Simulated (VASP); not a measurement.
Wanted: the native input for a VASP 6.6.1 run.

```
Task                            : G0W0 quasiparticle levels
Functional                      : PBE
Potentials or basis             : VASP PAW PBE potentials, release 64 (Mg_GW, Se_GW)
Cutoff                          : 500 eV
k mesh                          : 4 × 4 × 4
Occupations                     : gaussian, width 0.01 eV
Spin                            : no spin polarisation
Dipole correction               : no
GW scheme                       : G0W0
GW iterations                   : 1
Cutoff of the response function : 60
Frequency points                : 48
Empty bands                     : 30
Further INCAR settings          : ALGO = EVGW0; EDIFF = 1e-08; NBANDS = 34
```

Crystal: MgSe.

```
Mg Se
1.0
     0.00000    2.97354    2.97354
     2.97354    0.00000    2.97354
     2.97354    2.97354    0.00000
Mg Se
1 1
Direct
  0.00000 0.00000 0.00000
  0.25000 0.25000 0.25000
```

One way to write it, as run:

POSCAR

```
MgSe
1.0
    0.0000000000      2.9735406500      2.9735406500
    2.9735406500      0.0000000000      2.9735406500
    2.9735406500      2.9735406500      0.0000000000
Mg Se
1 1
Direct
    0.0000000000      0.0000000000      0.0000000000
    0.2500000000      0.2500000000      0.2500000000
```

INCAR.step1

```
PREC = Accurate ; ENCUT = 500
EDIFF = 1E-8 ; ISMEAR = 0
SIGMA = 0.01 ; LREAL = False
LASPH = True ; NELM = 60
ALGO = Normal ; LWAVE = True
LCHARG = False ; GGA = PE
```

INCAR.step2

```
PREC = Accurate ; ENCUT = 500
EDIFF = 1E-8 ; ISMEAR = 0
SIGMA = 0.01 ; LREAL = False
LASPH = True ; NELM = 1
ALGO = Exact ; LWAVE = True
LCHARG = False ; GGA = PE
NBANDS = 34 ; LOPTICS = True
ISTART = 1
```

INCAR.step3

```
PREC = Accurate ; ENCUT = 500
EDIFF = 1E-8 ; ISMEAR = 0
SIGMA = 0.01 ; LREAL = False
LASPH = True ; ALGO = EVGW0
LWAVE = False ; LCHARG = False
GGA = PE ; NELMGW = 1
NBANDS = 34 ; ENCUTGW = 60.0
NOMEGA = 48 ; PRECFOCK = Fast
ISTART = 1 ; NBANDSGW = 12
```

KPOINTS

```
Automatic mesh
0
Gamma
  4 4 4
```

Potentials or basis: VASP PAW PBE potentials, release 64 (Mg_GW, Se_GW).

Launch:

```console
$ cat potpaw_PBE.64/Mg_GW/POTCAR potpaw_PBE.64/Se_GW/POTCAR > POTCAR
$ cp INCAR.step1 INCAR
$ mpirun -np 1 vasp_std > vasp.out
$ cp INCAR.step2 INCAR
$ mpirun -np 1 vasp_std > vasp.out
$ cp INCAR.step3 INCAR
$ mpirun -np 1 vasp_std > vasp.out
```

Results of the run:

| Item | Value |
| --- | --- |
| Band gap on the k mesh, mean-field level | 2.62 eV, direct |
| Quasiparticle gap | 3.87 eV |
| Least direct quasiparticle gap | 3.87 eV |

Caveat: the k points lie up to 0.46 Å⁻¹ apart; bands, screening cutoff and mesh are small and nothing is extrapolated, so the quasiparticle values aren't converged.

Wall time 48 s on 1 thread of Intel(R) Xeon(R) 6975P-C (Granite Rapids), on a shared host, peak memory 0.55 GiB.
